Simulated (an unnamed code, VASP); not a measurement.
**Two plane-wave programs on CdSe**

```xyz
8
Lattice="4.2523 0.0000 0.0000 0.0000 6.9294 0.0000 0.0000 0.0000 7.3598" Properties=species:S:1:pos:R:3 pbc="T T T"
Cd    2.1262   -0.0034    0.0000
Cd    4.2523    3.4613    1.2266
Cd    4.2523   -0.0034    3.6799
Cd    2.1262    3.4613    4.9065
Se    2.1262    4.3204    0.0008
Se    4.2523    0.8557    1.2258
Se    4.2523    4.3204    3.6807
Se    2.1262    0.8557    4.9057
```

Alike in both runs: task single point; functional LDA; k mesh 8 × 6 × 6; occupations gaussian, width 0.02 eV; no spin polarisation.

|  | VASP | unnamed code |
| --- | --- | --- |
| version | VASP 6.6.1 | unnamed code |
| potentials or method | VASP PAW LDA potentials, release 64 (Cd, Se) | scalar-relativistic, plane waves, PAW |
| plane-wave cutoff (eV) | 500 | 420 |
| valence electrons in the cell | 72 | 144 |

The unnamed code gave:

| Item | Value |
| --- | --- |
| gap on the k mesh at the Fermi level (eV) | 0.47 |
| least direct gap on the mesh (eV) | 0.47 |
| pressure (GPa) | 0.0 |
| rms of the force components (eV/Å) | 0.002 |

**Question.** Estimate VASP's values.

**Answer.** gap on the k mesh at the Fermi level (eV): 0.50; least direct gap on the mesh (eV): 0.50; pressure (GPa): 0.5; rms of the force components (eV/Å): 0.003.

The unnamed code warns that its potentials were made for another functional, while VASP's fit it. LDA's correlation is that of Perdew and Zunger in VASP and of Perdew and Wang (1992) in the unnamed code. VASP's potentials hold 72 valence electrons a cell and the unnamed code's 144, so a difference there can come from the potentials and not from the codes.

How long it took:

- unnamed code: 38 s of wall time on 4 threads of an Intel Xeon Platinum 8488C (Sapphire Rapids), started by `dft run input.yaml --threads 4 --pin off --max-ram 12288MiB --backend cpu --events-out ev --progress --plain --runs-dir out`.

Each run was timed once on a shared host, so it is rough. A time includes anything else that the run computed. The unnamed code was a development build. These times show the scale of the cost.
